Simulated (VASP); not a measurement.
Set up this calculation in VASP 6.6.1, as the native input.

```yaml
Task: single point
Functional: PBEsol
Potentials_or_basis: VASP PAW PBE potentials, release 64 (Co, Pt, O)
Cutoff: 520 eV
k_mesh: 12 × 12 × 2
Occupations: gaussian, width 0.1 eV
Spin: no spin polarisation
Dipole_correction: no
Further_INCAR_settings: ALGO = Normal; EDIFF = 1e-06; NBANDS = 58
```

The structure of CoPtO2 lies in POSCAR:

```
CoPtO2
1.0
    2.6415721354      0.0000000000      0.0000000000
   -1.3207860677      2.2876685752      0.0000000000
    0.0000000000      0.0000000000     18.3336978086
Co Pt O
3 3 6
Direct
    0.6666666667      0.3333333333      0.8333333333
    0.3333333333      0.6666666667      0.1666666667
    0.0000000000      0.0000000000      0.5000000000
    0.0000000000      0.0000000000      0.0000000000
    0.6666666667      0.3333333333      0.3333333333
    0.3333333333      0.6666666667      0.6666666667
    0.0000000000      0.0000000000      0.8895632044
    0.3333333333      0.6666666667      0.7771034622
    0.6666666667      0.3333333333      0.2228965378
    0.0000000000      0.0000000000      0.1104367956
    0.3333333333      0.6666666667      0.5562298711
    0.6666666667      0.3333333333      0.4437701289
```

This cell differs from its parent crystal: biaxial strain in the a-b plane: -6.0 %.

The input as run:

INCAR

```
SYSTEM = CoPtO2
PREC     = Accurate       ! precision mode
ENCUT    = 520            ! plane-wave cutoff, eV
EDIFF    = 1E-6           ! SCF threshold, eV
ISMEAR   = 0              ! smearing method
SIGMA    = 0.1            ! smearing width, eV
LREAL    = .FALSE.        ! projectors in reciprocal space
LASPH    = .TRUE.         ! aspherical terms in the spheres
NELM     = 80             ! most SCF steps
ALGO     = Normal         ! electronic algorithm
ISIF     = 2              ! what is computed and relaxed
LWAVE    = .FALSE.        ! write WAVECAR
LCHARG   = .FALSE.        ! write CHGCAR
GGA      = PS             ! functional
NBANDS   = 58             ! bands
```

KPOINTS

```
regular mesh
0
G
  12 12 2
  0 0 0
```

Potentials or basis: VASP PAW PBE potentials, release 64 (Co, Pt, O).

Launch:

```console
$ cat potpaw_PBE.64/Co/POTCAR potpaw_PBE.64/Pt/POTCAR potpaw_PBE.64/O/POTCAR > POTCAR
$ mpirun -np 1 vasp_std > vasp.out
```

Results of the run:

```
Pressure               : 25.7 GPa
Largest force          : 0.521 eV/Å
Band gap on the k mesh : zero (an odd number of electrons rules out a gap without spin polarisation)
```

Caveat: the cell differs from its parent crystal (biaxial strain in the a-b plane: -6.0 %); the stress differs along the axes, from 1 to 38 GPa; the PAW data sets were made with another functional, which shifts forces and pressure a little; spin-orbit coupling is left out, which moves the levels of the heavy elements; an odd number of electrons without spin polarisation forces a metal; a magnetic or distorted state may lie lower; the run has no spin polarisation; semilocal functionals often make such compounds metallic where correlation or magnetic order opens a gap, which also shifts bond lengths.

It took 6.5 min on 1 thread of Intel(R) Xeon(R) Platinum 8375C CPU @ 2.90GHz (Ice Lake) (shared host), peak memory 0.35 GiB.
